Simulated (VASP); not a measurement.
ZnGa7P8 (a cell with a defect): single point with PBE+D4

The system is ZnGa7P8 (a cell with a defect).

```
Zn Ga P
1.0
     0.00000    5.50512   -5.50512
     5.50512    5.50512    0.00000
     5.50512    0.00000   -5.50512
Zn Ga P
1 7 8
Direct
  0.99773 0.00035 0.50233
  0.00243 0.49598 0.50641
  0.49381 0.00449 0.50636
  0.49387 0.49610 0.50634
  0.00245 0.00453 0.99787
  0.00248 0.49594 0.99786
  0.49386 0.00446 0.99799
  0.49812 0.50026 0.00214
  0.12186 0.12402 0.13089
  0.12179 0.62571 0.12759
  0.62363 0.12387 0.12758
  0.62364 0.62569 0.12757
  0.12183 0.12404 0.62596
  0.12187 0.62892 0.62595
  0.62637 0.12416 0.62607
  0.62363 0.62571 0.62574
```

```yaml
Program: VASP 6.6.1
Task: single point
Functional: PBE
Dispersion: D4
Potentials_or_basis: VASP PAW PBE potentials, release 64 (Zn, Ga_d, P)
Cutoff: 400 eV
k_mesh: 2 × 2 × 2
Occupations: gaussian, width 0.01 eV
Spin: no spin polarisation
Dipole_correction: no
Charge: -1
Further_INCAR_settings: ALGO = Normal; EDIFF = 1e-06; NBANDS = 86; NELECT = 144.0
```

The largest force is 0.013 eV/Å and the dispersion energy per atom is -0.388 eV.

Forces on the atoms (eV/Å):
```
Zn  -0.002  0.002 -0.001
Ga  -0.001  0.000 -0.005
Ga   0.008 -0.001  0.001
Ga   0.002 -0.009  0.001
Ga   0.000  0.004  0.000
Ga  -0.004 -0.001  0.000
Ga   0.003 -0.002  0.009
Ga  -0.001  0.001 -0.001
P   -0.008  0.009  0.006
P   -0.002  0.002 -0.002
P    0.003  0.003  0.003
P   -0.004 -0.003  0.003
P    0.006  0.009 -0.008
P   -0.008 -0.005 -0.008
P    0.004 -0.004  0.005
P    0.003 -0.003 -0.002
```

Levels at points of the mesh, in eV from the Fermi level:
```tsv
k point	band 69	band 70	band 71	band 72	band 73	band 74	band 75	band 76
(0.00, 0.00, 0.00)	-1.05	-0.05	-0.05	-0.05	1.22	1.22	1.22	1.24
(0.50, 0.00, 0.00)	-0.91	-0.91	-0.56	-0.56	1.73	1.81	2.08	2.08
(0.00, 0.50, 0.00)	-0.91	-0.91	-0.56	-0.56	1.73	1.81	2.08	2.08
(0.00, 0.00, 0.50)	-0.91	-0.91	-0.56	-0.56	1.73	1.81	2.08	2.08
(0.50, 0.50, 0.50)	-0.91	-0.91	-0.56	-0.56	1.73	1.81	2.08	2.08
(0.50, 0.50, 0.00)	-1.41	-1.38	-1.05	-1.05	1.94	1.97	2.78	2.78
(0.00, 0.50, 0.50)	-1.41	-1.38	-1.05	-1.05	1.94	1.97	2.78	2.78
(0.50, 0.00, 0.50)	-1.41	-1.38	-1.05	-1.05	1.94	1.97	2.78	2.78
```

Wall time 4.6 min on 1 thread of Intel Xeon 8481C, on a shared host, peak memory 0.43 GiB.

Caveat: the k points lie up to 0.49 Å⁻¹ apart; the cell carries a net charge on a neutralising background, which shifts energy and pressure; the cell is charged against a uniform background, so pressure and absolute levels hang on convention.
